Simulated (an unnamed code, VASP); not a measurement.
**TiAl in VASP and in the unnamed code**

```
Ti Al
1.0
     3.01245    0.00000    0.00000
     0.00000    3.01245    0.00000
     0.00000    0.00000    3.76315
Ti Al
1 1
Direct
  0.00000 0.00000 0.00000
  0.50000 0.50000 0.50000
```

Alike in both runs: task single point; functional LDA; k mesh 16 × 16 × 16; occupations gaussian, width 0.15 eV; no spin polarisation.

```csv
,VASP,unnamed code
version,VASP 6.6.1,unnamed code
potentials or method,"VASP PAW LDA potentials, release 64 (Ti_sv, Al)","scalar-relativistic, plane waves, PAW"
plane-wave cutoff (eV),520,520
valence electrons in the cell,15,15
```

|  | VASP | unnamed code | unnamed code less VASP |
| --- | --- | --- | --- |
| gap on the k mesh at the Fermi level (eV) | none | none | - |
| pressure (GPa) | -11.2 | -11.3 | -0.16 |
| traceless stress, the component that is largest in VASP (GPa) | 5.10 | 5.12 | +0.011 |

The unnamed code warns that its potentials were made for another functional, while VASP's fit it. LDA's correlation is that of Perdew and Zunger in VASP and of Perdew and Wang (1992) in the unnamed code. A gap of «none» marks a metal or a gap that the smearing closes.

How long it took:

|  | VASP | unnamed code |
| --- | --- | --- |
| wall time | not given | 4.9 s |
| run on | 1 core | 1 thread |
| processor | Intel Xeon 8259CL | AMD EPYC 9R45 (Zen 5) |
| launch command | `mpirun -np 1 vasp_std > vasp.out` | `dft run input.yaml --threads 1 --pin off --max-ram 2048MiB --backend cpu --events-out ev --progress --plain --runs-dir out` |

Each run was timed once on a host shared with other jobs, which can slow it. A run may also have computed things that aren't shown. The unnamed code was a development build. These times show the scale of the cost.
